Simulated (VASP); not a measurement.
Write the native input for VASP 6.6.1 that does the following.

* Task: single point
* Functional: PBE
* Potentials or basis: VASP PAW PBE potentials, release 64 (Ca_sv, Sb)
* Cutoff: 520 eV
* k mesh: 6 × 6 × 1
* Occupations: gaussian, width 0.1 eV
* Spin: no spin polarisation
* Dipole correction: yes
* Further INCAR settings: ALGO = Normal; EDIFF = 1e-07; NBANDS = 17

The structure of CaSb2 lies in POSCAR:

```
CaSb2
1.0
    4.2223938300      0.0000000000      0.0000000000
   -2.1111964600      3.6567002600      0.0000000000
    0.0000000000      0.0000000000     18.0000000000
Ca Sb
1 2
Direct
    0.0000000000      0.0000000000      0.5000000000
    0.6666666700      0.3333333300      0.5977696100
    0.3333333300      0.6666666700      0.4022303900
```

The input as run:

INCAR

```
SYSTEM = CaSb2
  PREC = Accurate
  ENCUT = 520
  EDIFF = 1E-7
  ISMEAR = 0
  SIGMA = 0.1
  LREAL = .FALSE.
  LASPH = .TRUE.
  NELM = 100
  ALGO = Normal
  ISIF = 2
  LWAVE = .FALSE.
  LCHARG = .FALSE.
  LDIPOL = .TRUE.
  IDIPOL = 3
  DIPOL = 0.5 0.5 0.500
  GGA = PE
  NBANDS = 17
```

KPOINTS

```
Automatic mesh
0
G
  6 6 1
  0 0 0
```

Potentials or basis: VASP PAW PBE potentials, release 64 (Ca_sv, Sb).

Command:

```bash
$ cat potpaw_PBE.64/Ca_sv/POTCAR potpaw_PBE.64/Sb/POTCAR > POTCAR
$ mpirun -np 1 vasp_std > vasp.out
```

Results of the run:

```yaml
Largest_force: 0.808 eV/Å
Band_gap_on_the_k_mesh: zero (band 10 reaches -1.56 eV, above the bottom of band 11 at -2.08 eV)
```

Caveat: spin-orbit coupling is left out, which moves the levels of the heavy elements.

It took 120 s on 1 thread of AMD EPYC 7R13, with other jobs on the host, peak memory 0.35 GiB.
